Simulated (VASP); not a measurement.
# WS2 (P-6m2) in VASP: a series of runs

The runs below take WS2 through single point, with PBEsol.

All numbers are computed with VASP 6.6.1; they aren't measurements. Logs are shortened: lines on timing, memory, paths and dates and some standing lists are left out, and cuts for length are marked.

## (1) The cell of the first run

Symmetry: P-6m2, No. 187, hexagonal system. The conventional cell has a = 2.969 Å, b = 2.969 Å, c = 16.744 Å, α = 90.00°, β = 90.00°, γ = 120.00°. Within 3.1 Å of W (site symmetry -6m2) lie 6 S at 2.34 Å and 6 W at 2.97 Å. Within 3.1 Å of W (site symmetry 3m) lie 6 S at 2.33 to 2.34 Å and 6 W at 2.97 Å. Within 3.2 Å of S (site symmetry 3m) lie 3 W at 2.33 Å and 8 S at 2.76 to 3.17 Å. Within 3.2 Å of S (site symmetry 3m) lie 3 W at 2.34 Å and 10 S at 2.81 to 3.17 Å. S (site symmetry 3m) has 3 W at 2.34 Å and 10 S at 2.81 to 3.18 Å within 3.2 Å.

## (2) Single point, PBEsol

INCAR reads:

```
SYSTEM = WS2
PREC = Accurate
ENCUT = 520
EDIFF = 1E-6
ISMEAR = 0
SIGMA = 0.02
LREAL = .FALSE.
LASPH = .TRUE.
NELM = 80
ALGO = Normal
ISIF = 2
LWAVE = .FALSE.
LCHARG = .FALSE.
GGA = PS
NBANDS = 49
```

KPOINTS reads:

```
Automatic mesh
0
G
  12 12 2
  0 0 0
```

POSCAR reads:

```
WS2
1.0
    2.9690503456      0.0000000000      0.0000000000
   -1.4845251728      2.5712730244      0.0000000000
    0.0000000000      0.0000000000     16.7437023518
W S
3 6
Direct
    0.6666666667      0.3333333333      0.6597259989
    0.3333333333      0.6666666667      0.9828106541
    0.3333333333      0.6666666667      0.3366413437
    0.6666666667      0.3333333333      1.0772845248
    0.6666666667      0.3333333333      0.4317799718
    0.3333333333      0.6666666667      0.7547004674
    0.6666666667      0.3333333333      0.8876720260
    0.6666666667      0.3333333333      0.2421674730
    0.3333333333      0.6666666667      0.5647515304
```

Potentials or basis: VASP PAW PBE potentials, release 64 (W_sv, S).

The run is started by

```sh
> cat potpaw_PBE.64/W_sv/POTCAR potpaw_PBE.64/S/POTCAR > POTCAR
> mpirun -np 1 vasp_std > vasp.out
```

OUTCAR:

```text
SYSTEM = WS2
   PREC = Accurate
   ENCUT = 520
   EDIFF = 1E-6
   ISMEAR = 0
   LREAL = .FALSE.
   LASPH = .TRUE.
   NELM = 80
   ISIF = 2
   GGA = PS

 ion  position               nearest neighbor table
   1  0.667  0.333  0.660-   6 2.34   9 2.34   6 2.34   9 2.34   6 2.34   9 2.34
   2  0.333  0.667  0.983-   4 2.33   4 2.33   4 2.33   7 2.34   7 2.34   7 2.34
   3  0.333  0.667  0.337-   8 2.33   8 2.33   8 2.33   5 2.34   5 2.34   5 2.34
   4  0.667  0.333  0.077-   2 2.33   2 2.33   2 2.33   8 2.76
   5  0.667  0.333  0.432-   3 2.34   3 2.34   3 2.34
   6  0.333  0.667  0.755-   1 2.34   1 2.34   1 2.34
   7  0.667  0.333  0.888-   2 2.34   2 2.34   2 2.34
   8  0.667  0.333  0.242-   3 2.33   3 2.33   3 2.33   4 2.76
   9  0.333  0.667  0.565-   1 2.34   1 2.34   1 2.34

  LATTYP: Found a hexagonal cell.
 ALAT       =     2.9690503456
 C/A-ratio  =     5.6394134160

  Lattice vectors:

 A1 = (   2.9690503456,   0.0000000000,   0.0000000000)
 A2 = (  -1.4845251728,   2.5712730244,   0.0000000000)
 A3 = (   0.0000000000,   0.0000000000,  16.7437023518)

Analysis of symmetry for initial positions (statically):
=====================================================================
 Subroutine PRICEL returns:
 Original cell was already a primitive cell.

 Routine SETGRP: Setting up the symmetry group for a
 hexagonal supercell.

 Subroutine GETGRP returns: Found 12 space group operations
 (whereof  6 operations were pure point group operations)
 out of a pool of 24 trial point group operations.

The static configuration has the point symmetry C_3v.
 The point group associated with its full space group is D_3h.

Analysis of symmetry for dynamics (positions and initial velocities):
=====================================================================
 Subroutine PRICEL returns:
 Original cell was already a primitive cell.

 Routine SETGRP: Setting up the symmetry group for a
 hexagonal supercell.

 Subroutine GETGRP returns: Found 12 space group operations
 (whereof  6 operations were pure point group operations)
 out of a pool of 24 trial point group operations.

The dynamic configuration has the point symmetry C_3v.
 The point group associated with its full space group is D_3h.

 Subroutine INISYM returns: Found 12 space group operations
 (whereof  6 operations are pure point group operations),
 and found     1 'primitive' translations

----------------------------------------------------------------------------------------

                                     Primitive cell

  volume of cell :     127.8254

  direct lattice vectors                    reciprocal lattice vectors
     2.969050346  0.000000000  0.000000000     0.336808031  0.194456207  0.000000000
    -1.484525173  2.571273024  0.000000000     0.000000000  0.388912414  0.000000000
     0.000000000  0.000000000 16.743702352     0.000000000  0.000000000  0.059723947

  length of vectors
     2.969050346  2.969050346 16.743702352     0.388912414  0.388912414  0.059723947

  position of ions in fractional coordinates (direct lattice)
     0.666666667  0.333333333  0.659725999
     0.333333333  0.666666667  0.982810654
     0.333333333  0.666666667  0.336641344
     0.666666667  0.333333333  0.077284525
     0.666666667  0.333333333  0.431779972
     0.333333333  0.666666667  0.754700467
     0.666666667  0.333333333  0.887672026
     0.666666667  0.333333333  0.242167473
     0.333333333  0.666666667  0.564751530

  ion indices of the primitive-cell ions
   primitive index   ion index
                 1           1
                 2           2
                 3           3
                 4           4
                 5           5
                 6           6
                 7           7
                 8           8
                 9           9

----------------------------------------------------------------------------------------

 KPOINTS: Automatic mesh

Automatic generation of k-mesh.
 Grid dimensions read from file:
 generate k-points for:   12   12    2

 Generating k-lattice:

  Cartesian coordinates                     Fractional coordinates (reciprocal lattice)
     0.028067336  0.016204684  0.000000000     0.083333333  0.000000000  0.000000000
     0.000000000  0.032409368  0.000000000     0.000000000  0.083333333  0.000000000
     0.000000000  0.000000000  0.029861974     0.000000000  0.000000000  0.500000000

  Length of vectors
     0.032409368  0.032409368  0.029861974

  Shift w.r.t. Gamma in fractional coordinates (k-lattice)
     0.000000000  0.000000000  0.000000000

 Subroutine IBZKPT returns following result:
 ===========================================

 Found     38 irreducible k-points:

 Following reciprocal coordinates:
            Coordinates               Weight
  0.000000  0.000000  0.000000      1.000000
  0.083333  0.000000  0.000000      6.000000
  0.166667  0.000000  0.000000      6.000000
  0.250000  0.000000  0.000000      6.000000
  0.333333  0.000000  0.000000      6.000000
  0.416667  0.000000  0.000000      6.000000
[... 16 lines left out ...]
  0.250000  0.000000  0.500000      6.000000
  0.333333  0.000000  0.500000      6.000000
 [... further k-points ...]
   k-points           NKPTS =     38   k-points in BZ     NKDIM =     38   number of bands    NBANDS=     49
   number of dos      NEDOS =    301   number of ions     NIONS =      9
   total plane-waves  NPLWV =  72576
   dimension x,y,z NGX =    24 NGY =   24 NGZ =  126
   dimension x,y,z NGXF=    48 NGYF=   48 NGZF=  252
   ions per type =               3   6
   NGX,Y,Z   is equivalent  to a cutoff of  13.44, 13.44, 12.51 a.u.
   NGXF,Y,Z  is equivalent  to a cutoff of  26.88, 26.88, 25.02 a.u.
 SYSTEM =  WS2
   PREC   = accura    normal or accurate (medium, high low for compatibility)
   ISTART =      0    job   : 0-new  1-cont  2-samecut
   ICHARG =      2    charge: 1-file 2-atom 10-const
   ISPIN  =      1    spin polarized calculation?
   LNONCOLLINEAR =      F non collinear calculations
   LSORBIT =      F    spin-orbit coupling
   LASPH  =      T    aspherical Exc in radial PAW
   ENCUT  =  520.0 eV  38.22 Ry    6.18 a.u.   5.52  5.52 31.13*2*pi/ulx,y,z
   NELM   =     80;   NELMIN=  2; NELMDL= -5     # of ELM steps
   EDIFF  = 0.1E-05   stopping-criterion for ELM
   LREAL  =      F    real-space projection
   EDIFFG = 0.1E-04   stopping-criterion for IOM
   NSW    =      0    number of steps for IOM
   IBRION =     -1    ionic relax: 0-MD 1-quasi-New 2-CG
   NFREE  =      0    steps in history (QN), initial steepest desc. (CG)
   ISIF   =      2    stress and relaxation
   ISYM   =      2    0-nonsym 1-usesym 2-fastsym
   POTIM  = 0.5000    time-step for ionic-motion
   TEBEG  =    0.0;   TEEND  =   0.0 temperature during run
   PSTRESS=    0.0 pullay stress
   NELECT =      78.0000    total number of electrons
   NUPDOWN=      -1.0000    fix difference up-down
   EMIN   =  10.00;   EMAX   =-10.00  energy-range for DOS
   EFERMI =   0.00;   METHOD = LEGACY
   ISMEAR =     0;   SIGMA  =   0.02  broadening in eV -4-tet -1-fermi 0-gaus
   EFERMI_NEDOS =   21; number of points for ismear=-14 and -15
   IALGO  =     38    algorithm
   IMIX   =      4    mixing-type and parameters
     AMIX     =   0.40;   BMIX     =  1.00
     AMIX_MAG =   1.60;   BMIX_MAG =  1.00
  volume/ion in A,a.u.               =      14.20        95.85
  Fermi-wavevector in a.u.,A,eV,Ry     =   1.388568  2.624014 26.233696  1.928122
  Thomas-Fermi vector in A             =   2.512682
   LORBIT       =      0    0 simple, 1 ext, 2 COOP (PROOUT), +10 PAW based schemes
   GGA     = PS    functional components
   LHFCALC =     F    Hartree Fock is set to
   AEXX    =    0.0000 exact exchange contribution
   IVDW    =     0    specifies the selected vdW correction
   LEPSILON=     F    determine dielectric tensor
   LRPA    =     F    only Hartree local field effects (RPA)
 non-spin polarized calculation
 Gauss-broadening in eV      SIGMA  =   0.02
  energy-cutoff  :      520.00
  volume of cell :      127.83
 maximum number of plane-waves:      3496
 NGX is ok and might be reduce to    24

 number of electron      78.0000000 magnetization

 Free energy of the ion-electron system (eV)
  ---------------------------------------------------
  ext. energy  EPLUGINS =         0.00000000
  ---------------------------------------------------
  free energy    TOTEN  =       -73.29246667 eV

  energy without entropy =      -73.29225227  energy(sigma->0) =      -73.29235947

 E-fermi :  10.9033     XC(G=0): -12.4192

 val. band max:       10.7930183856   @ k =   0.0000   0.0000   0.0000
 cond. band min:      10.9093719971   @ k =   0.1667   0.1667   0.0000
 fundamental gap:      0.1163536116
 Fermi energy:        10.9032773838

 k-point     1 :       0.0000    0.0000    0.0000
  band No.  band energies     occupation
      1     -63.7981      2.00000
      2     -63.7915      2.00000
      3     -63.7914      2.00000
      4     -28.2758      2.00000
      5     -28.2757      2.00000
      6     -28.2672      2.00000
[... 41 lines left out ...]
     48      13.5546      0.00000
     49      13.5919      0.00000

 k-point     2 :       0.0833    0.0000    0.0000
  band No.  band energies     occupation
      1     -63.7950      2.00000
      2     -63.7884      2.00000
      3     -63.7884      2.00000
      4     -28.2667      2.00000
      5     -28.2666      2.00000
      6     -28.2581      2.00000
[... 41 lines left out ...]
     48      13.4142      0.00000
     49      13.5793      0.00000

 k-point     3 :       0.1667    0.0000    0.0000
  band No.  band energies     occupation
      1     -63.7867      2.00000
      2     -63.7801      2.00000
      3     -63.7801      2.00000
      4     -28.2417      2.00000
      5     -28.2417      2.00000
      6     -28.2331      2.00000
[... 1081 lines left out ...]
     48      14.0878      0.00000
     49      14.2836      0.00000

 k-point    24 :       0.3333    0.0000    0.5000
  band No.  band energies     occupation
      1     -63.7639      2.00000
      2     -63.7573      2.00000
      3     -63.7572      2.00000
      4     -28.3500      2.00000
      5     -28.3353      2.00000
      6     -28.3353      2.00000
[... 41 lines left out ...]
     48      14.4974      0.00000
     49      14.7816      0.00000

 [... further k-points ...]

------------------------ aborting loop because EDIFF is reached ----------------------------------------

  FORCE on cell =-STRESS in cart. coord.  units (eV):
  Direction    XX          YY          ZZ          XY          YZ          ZX
  --------------------------------------------------------------------------------------
  -------------------------------------------------------------------------------------
  Total       24.1670394     24.1670394     24.2458888      0.0000000      0.0000000      0.0000000
  in kB      302.9122120    302.9122120    303.9005181      0.0000000      0.0000000      0.0000000
  external PRESSURE =     303.2416473 kB  Pullay stress =       0.0000000 kB

 VOLUME and BASIS-vectors are now :
 -----------------------------------------------------------------------------
  energy-cutoff  :      520.00
  volume of cell :      127.83
      direct lattice vectors                 reciprocal lattice vectors
     2.969050346  0.000000000  0.000000000     0.336808031  0.194456207  0.000000000
    -1.484525173  2.571273024  0.000000000     0.000000000  0.388912414  0.000000000
     0.000000000  0.000000000 16.743702352     0.000000000  0.000000000  0.059723947

 POSITION                                       TOTAL-FORCE (eV/Angst)
 -----------------------------------------------------------------------------------
      1.48453      0.85709     11.04626         0.000000     -0.000000     -0.000000
     -0.00000      1.71418     16.45589         0.000000      0.000000      0.003987
     -0.00000      1.71418      5.63662        -0.000000      0.000000     -0.003987
      1.48453      0.85709      1.29403         0.000000     -0.000000      0.020622
      1.48453      0.85709      7.22960        -0.000000      0.000000      0.008984
     -0.00000      1.71418     12.63648        -0.000000     -0.000000      0.010159
      1.48453      0.85709     14.86292         0.000000      0.000000     -0.008984
      1.48453      0.85709      4.05478         0.000000     -0.000000     -0.020622
     -0.00000      1.71418      9.45603        -0.000000     -0.000000     -0.010159
 -----------------------------------------------------------------------------------
    total drift:                                0.000000      0.000000      0.000007

  FREE ENERGIE OF THE ION-ELECTRON SYSTEM (eV)
  ---------------------------------------------------
  free  energy   TOTEN  =       -73.2924666717 eV

  energy  without entropy=      -73.2922522665  energy(sigma->0) =      -73.29235947
```

It took 2.3 min on 1 thread of Intel Xeon 6975P-C (Granite Rapids), shared host; peak memory 0.34 GiB.

What came out:

```yaml
Free_energy: -73.2925 eV
Pressure: 30.3 GPa
Largest_force: 0.021 eV/Å
Band_gap_on_the_k_mesh: zero (bands 39 and 40 overlap by 0.10 eV)
```

Forces on the atoms (eV/Å):
```
W    0.000  0.000  0.000
W    0.000  0.000  0.004
W    0.000  0.000 -0.004
S    0.000  0.000  0.021
S    0.000  0.000  0.009
S    0.000  0.000  0.010
S    0.000  0.000 -0.009
S    0.000  0.000 -0.021
S    0.000  0.000 -0.010
```

Levels at points of the mesh, in eV from the Fermi level:
```tsv
k point	band 36	band 37	band 38	band 39	band 40	band 41	band 42	band 43
(0.00, 0.00, 0.00)	-2.22	-1.14	-0.11	0.05	1.88	1.88	2.13	2.13
(0.50, 0.00, 0.00)	-2.23	-1.92	-1.70	-1.61	1.69	2.77	2.77	2.81
(0.00, 0.00, 0.50)	-2.25	-0.92	-0.26	0.10	1.91	1.91	2.09	2.09
(0.50, 0.00, 0.50)	-2.30	-2.11	-1.60	-1.58	1.84	2.34	2.77	2.80
```

Caveat: the cell stands under pressure; the PAW data sets were made with another functional, which shifts forces and pressure a little; spin-orbit coupling is left out, which moves the levels of the heavy elements.

## (3) Single point, PBEsol

This run uses another cell than the first one, of 15.43 Å³/atom.

INCAR reads:

```
SYSTEM = WS2
ALGO     = Normal         ! electronic algorithm
EDIFF    = 1E-7           ! SCF threshold, eV
ENCUT    = 520            ! plane-wave cutoff, eV
GGA      = PS             ! functional
ISIF     = 2              ! what is computed and relaxed
ISMEAR   = 0              ! smearing method
LASPH    = .True.         ! aspherical terms in the spheres
LCHARG   = .False.        ! write CHGCAR
LREAL    = .False.        ! projectors in reciprocal space
LWAVE    = .False.        ! write WAVECAR
NBANDS   = 49             ! bands
NELM     = 60             ! most SCF steps
PREC     = Accurate       ! precision mode
SIGMA    = 0.02           ! smearing width, eV
```

KPOINTS reads:

```
k-points
0
Gamma
  12 12 2
  0 0 0
```

POSCAR reads:

```
WS2
1.0
    3.0434802366      0.0000000000      0.0000000000
   -1.5217401183      2.6357312009      0.0000000000
    0.0000000000      0.0000000000     17.3155244355
W S
3 6
Direct
    0.6666666667      0.3333333333      0.6597259989
    0.3333333333      0.6666666667      0.9829304094
    0.3333333333      0.6666666667      0.3365215884
    0.6666666667      0.3333333333      1.0739675499
    0.6666666667      0.3333333333      0.4279498784
    0.3333333333      0.6666666667      0.7510666378
    0.6666666667      0.3333333333      0.8915021194
    0.6666666667      0.3333333333      0.2454844479
    0.3333333333      0.6666666667      0.5683853600
```

Potentials or basis: VASP PAW PBE potentials, release 64 (W_sv, S).

The run is started by

```sh
> cat potpaw_PBE.64/W_sv/POTCAR potpaw_PBE.64/S/POTCAR > POTCAR
> mpirun -np 1 vasp_std > vasp.out
```

It took 2.8 min on 1 thread of Intel Xeon 6975P-C (Granite Rapids), shared host; peak memory 0.38 GiB.

It converged, with:

```
Free energy            : -74.8305 eV
Pressure               : 15.2 GPa
Largest force          : 0.020 eV/Å
Band gap on the k mesh : 0.34 eV (least direct gap 1.76 eV)
```

Forces on the atoms (eV/Å):
```
W    0.000  0.000  0.000
W    0.000  0.000  0.001
W    0.000  0.000 -0.001
S    0.000  0.000  0.020
S    0.000  0.000  0.015
S    0.000  0.000  0.015
S    0.000  0.000 -0.015
S    0.000  0.000 -0.020
S    0.000  0.000 -0.015
```

Levels at points of the mesh, in eV from the valence-band top:
| k point | band 37 | band 38 | band 39 | band 40 | band 41 | band 42 |
| --- | --- | --- | --- | --- | --- | --- |
| (0.00, 0.00, 0.00) | -1.30 | -0.24 | -0.07 | 2.05 | 2.05 | 2.16 |
| (0.50, 0.00, 0.00) | -1.93 | -1.79 | -1.65 | 2.06 | 2.50 | 2.55 |
| (0.00, 0.00, 0.50) | -0.91 | -0.47 | 0.00 | 2.05 | 2.05 | 2.15 |
| (0.50, 0.00, 0.50) | -2.06 | -1.72 | -1.64 | 2.20 | 2.48 | 2.51 |

Caveat: the cell stands under pressure; the PAW data sets were made with another functional, which shifts forces and pressure a little; spin-orbit coupling is left out, which moves the levels of the heavy elements; this functional lacks dispersion, which binds layers or chains, so the pressure and a relaxed spacing across them are unreliable.

(Part 1 of 2 ends here.)

The gap in the log of VASP goes by the Fermi energy; the results here count the filled bands.